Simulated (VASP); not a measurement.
# FePt3 (P-6m2) in VASP: further runs, part 2 of 2

VASP 6.6.1.

**4. Relaxation of cell and atoms, PBE, collinear spin, ferromagnetic start**

File INCAR:

```
PREC     = Accurate       # precision mode
ENCUT    = 600            # plane-wave cutoff, eV
EDIFF    = 1E-6           # SCF threshold, eV
ISMEAR   = 0              # smearing method
SIGMA    = 0.1            # smearing width, eV
LREAL    = F              # projectors in reciprocal space
LASPH    = T              # aspherical terms in the spheres
NELM     = 150            # most SCF steps
ALGO     = Normal         # electronic algorithm
ISIF     = 3              # what is computed and relaxed
LWAVE    = F              # write WAVECAR
LCHARG   = F              # write CHGCAR
ISPIN    = 2              # spin polarisation
MAGMOM   = 4 0 0 0        # initial moments
LORBIT   = 11             # projections on sites
LMAXMIX  = 4              # l up to which the mixer works
GGA      = PE             # functional
IBRION   = 2              # ionic algorithm
NSW      = 90             # ionic steps
EDIFFG   = -0.04          # ionic threshold
```

File KPOINTS:

```
regular mesh
0
Gamma
  6 6 2
```

File POSCAR:

```
FePt3
1.0
    2.7962980100      0.0000000000      0.0000000000
   -1.3981490100      2.4216651100      0.0000000000
    0.0000000000      0.0000000000      8.8063698400
Fe Pt
1 3
Direct
    0.6666666700      0.3333333300      0.5000000000
    0.3333333300      0.6666666700      0.7500000000
    0.3333333300      0.6666666700      0.2500000000
    0.6666666700      0.3333333300      0.0000000000
```

Potentials or basis: VASP PAW PBE potentials, release 64 (Fe, Pt).

On the command line:

```
> cat potpaw_PBE.64/Fe/POTCAR potpaw_PBE.64/Pt/POTCAR > POTCAR
> mpirun -np 1 vasp_std > vasp.out
```

OUTCAR:

```text
PREC = Accurate
   ENCUT = 600
   EDIFF = 1E-6
   ISMEAR = 0
   LREAL = F
   LASPH = T
   NELM = 150
   ISIF = 3
   ISPIN = 2
   LORBIT = 11
   GGA = PE
   IBRION = 2
   NSW = 90
   EDIFFG = -0.04

 ion  position               nearest neighbor table
   1  0.667  0.333  0.500-   2 2.73   3 2.73   2 2.73   3 2.73   2 2.73   3 2.73
   2  0.333  0.667  0.750-   1 2.73   4 2.73   1 2.73   4 2.73   1 2.73   4 2.73
   3  0.333  0.667  0.250-   1 2.73   4 2.73   1 2.73   4 2.73   1 2.73   4 2.73
   4  0.667  0.333  0.000-   2 2.73   3 2.73   2 2.73   3 2.73   2 2.73   3 2.73

  LATTYP: Found a hexagonal cell.
 ALAT       =     2.7962980100
 C/A-ratio  =     3.1492958935

  Lattice vectors:

 A1 = (   2.7962980100,   0.0000000000,   0.0000000000)
 A2 = (  -1.3981490100,   2.4216651100,   0.0000000000)
 A3 = (   0.0000000000,   0.0000000000,   8.8063698400)

Analysis of symmetry for initial positions (statically):
=====================================================================
 Subroutine PRICEL returns:
 Original cell was already a primitive cell.

 Routine SETGRP: Setting up the symmetry group for a
 hexagonal supercell.

 Subroutine GETGRP returns: Found 12 space group operations
[... 299 lines left out ...]
      3       2.2890      1.00000
      4       3.6418      1.00000
      5       5.8466      1.00000
      6       5.9403      1.00000
[... 776 lines left out ...]
     24      16.6413      0.00000
     25      16.7425      0.00000

[... ionic steps 4 to 7 ...]

--------------------------------------- Ionic step        8  -------------------------------------------

 number of electron      38.0000005 magnetization       3.2984059

------------------------ aborting loop because EDIFF is reached ----------------------------------------
[... 71 lines left out ...]
--------------------------------------- Ionic step       10  -------------------------------------------

 number of electron      38.0000004 magnetization       3.2892254

 Free energy of the ion-electron system (eV)
  ---------------------------------------------------
  ext. energy  EPLUGINS =         0.00000000
  ---------------------------------------------------
  free energy    TOTEN  =       -27.11118450 eV

  energy without entropy =      -27.09656178  energy(sigma->0) =      -27.10387314

 E-fermi :   9.3547     XC(G=0): -13.1002

 val. band max:        9.2859909131   @ k =   0.3333   0.0000   0.0000
 cond. band min:       9.3880173775   @ k =   0.3333   0.1667   0.0000
 fundamental gap:      0.1020264644
 Fermi energy:         9.3546688302

 spin component 1

 k-point     1 :       0.0000    0.0000    0.0000
  band No.  band energies     occupation
      1      -0.1127      1.00000
      2       1.2816      1.00000
      3       2.0314      1.00000
      4       3.2375      1.00000
      5       5.4304      1.00000
      6       5.5971      1.00000
[... 807 lines left out ...]
  FREE ENERGIE OF THE ION-ELECTRON SYSTEM (eV)
  ---------------------------------------------------
  free  energy   TOTEN  =       -27.1111844972 eV

  energy  without entropy=      -27.0965617754  energy(sigma->0) =      -27.10387314

 reached required accuracy - stopping structural energy minimisation

 total charge

# of ion       s       p       d       tot
------------------------------------------
    1        0.407   0.444   6.126   6.977
    2        0.674   0.606   8.026   9.306
    3        0.674   0.606   8.026   9.306
    4        0.624   0.540   8.060   9.223
--------------------------------------------------
tot          2.378   2.196  30.238  34.813

 magnetization (x)

# of ion       s       p       d       tot
------------------------------------------
    1        0.001  -0.008   2.963   2.956
    2       -0.008  -0.020   0.205   0.176
    3       -0.008  -0.020   0.205   0.176
    4       -0.021  -0.003  -0.017  -0.040
--------------------------------------------------
tot         -0.037  -0.050   3.356   3.269
```

Wall time 12 min (1 thread of Intel Xeon Platinum 8259CL at 2.50GHz (Skylake/Cascade Lake), shared host); peak memory 0.25 GiB.

Results:

| Property | Result |
| --- | --- |
| Free energy | -27.1112 eV |
| Relaxed volume | 14.87 Å³/atom |
| Relaxed cell | a = 2.748 Å, b = 2.748 Å, c = 9.099 Å, α = 90.00°, β = 90.00°, γ = 120.00° |
| Space group after relaxing (to 0.1 Å) | P-6m2 (No. 187) |
| Energy gained by relaxing | 105.6 meV/atom |
| Ionic steps | 10 |
| Pressure after relaxing | 0.0 GPa |
| Largest force after relaxing | 0.022 eV/Å |
| Net moment | 3.29 μB per cell |
| Site moments | Fe +2.96; Pt +0.18, -0.04 (each value once) μB |
| Valence electrons inside the program's atomic spheres | Fe 6.98; Pt 9.31, 9.22 (each value once) |

Forces on the atoms (eV/Å):
```
Fe   0.000  0.000  0.000
Pt   0.000  0.000 -0.022
Pt   0.000  0.000  0.022
Pt   0.000  0.000  0.000
```

The path:
```
step  energy change (eV)  largest force (eV/Å)  pressure (GPa)  volume (Å³)
   1              0.0000                2.1075            2.39        59.63
   2             -0.3347                0.6317           -6.80        61.50
   3             -0.3352                0.6036           -6.94        61.55
   4             -0.2657                0.2201           13.96        56.61
   5             -0.4018                0.3188            0.63        59.42
   6             -0.4214                0.0414            0.58        59.31
   7             -0.4216                0.0668            0.57        59.32
   8             -0.4217                0.0362           -0.80        59.71
   9             -0.4221                0.0503           -0.18        59.52
  10             -0.4224                0.0223           -0.01        59.49
```

Final structure:
```
Fe Pt
1.0
     2.74768    0.00000    0.00000
    -1.37384    2.37956    0.00000
     0.00000    0.00000    9.09919
Fe Pt
1 3
Cartesian
  1.3738 0.7932 4.5496
  0.0000 1.5864 6.6612
  0.0000 1.5864 2.4380
  1.3738 0.7932 9.0992
```

Levels at points of the mesh, in eV from the Fermi level:
Spin up:
| k point | band 19 | band 20 | band 21 | band 22 | band 23 | band 24 | band 25 |
| --- | --- | --- | --- | --- | --- | --- | --- |
| (0.00, 0.00, 0.00) | -1.01 | -0.82 | -0.82 | -0.23 | -0.21 | -0.21 | 5.40 |
| (0.50, 0.00, 0.00) | 0.37 | 0.91 | 1.32 | 1.61 | 2.14 | 3.64 | 6.33 |
| (0.00, 0.00, 0.50) | -1.25 | -1.25 | -0.70 | -0.70 | -0.18 | -0.18 | 7.82 |
| (0.50, 0.00, 0.50) | 0.37 | 0.73 | 0.91 | 1.50 | 2.97 | 3.38 | 6.70 |
Spin down:
```tsv
k point	band 17	band 18	band 19	band 20	band 21	band 22
(0.00, 0.00, 0.00)	-0.65	-0.22	-0.22	-0.18	0.55	0.55
(0.50, 0.00, 0.00)	0.48	0.90	1.52	1.85	2.05	2.09
(0.00, 0.00, 0.50)	-1.09	-0.44	-0.38	-0.38	0.61	0.61
(0.50, 0.00, 0.50)	0.50	0.90	1.40	1.60	1.85	1.96
```

Caveat: the k points lie up to 0.44 Å⁻¹ apart in the final cell; spin-orbit coupling is left out, which moves the levels of the heavy elements.

**5. The runs side by side**

```csv
task,cell,cutoff (eV),gap on the mesh (eV),pressure (GPa),moment (μB),largest force (eV/Å)
single point,"a = 2.796, b = 2.796, c = 8.806 Å, angles 90.0, 90.0, 120.0°, 4 atoms, atomic positions A",520,none,2.3,3.34,2.11
single point,"a = 2.749, b = 2.749, c = 9.104 Å, angles 90.0, 90.0, 120.0°, 4 atoms, atomic positions B",520,none,-0.5,3.29,-
relaxation of cell and atoms,"relaxed from a = 2.796, b = 2.796, c = 8.806 Å, angles 90.0, 90.0, 120.0°, 4 atoms, atomic positions A",600,none,0.0,3.29,0.02
```

Alike in all rows: level PBE; potentials or basis VASP PAW PBE potentials, release 64 (Fe, Pt); spin collinear, ferromagnetic start; k mesh 6 × 6 × 2; smearing gaussian 0.1 eV.

Caveats: all runs use coarse meshes; spin-orbit coupling is left out, which moves the levels of the heavy elements; forces of over 1 eV/Å act on the atoms, so gaps and moduli don't describe the material at rest (at least some runs).

Absolute energies hang on the potentials; compare differences alone.

The gap in the log of VASP goes by the Fermi energy; the results here count the filled bands.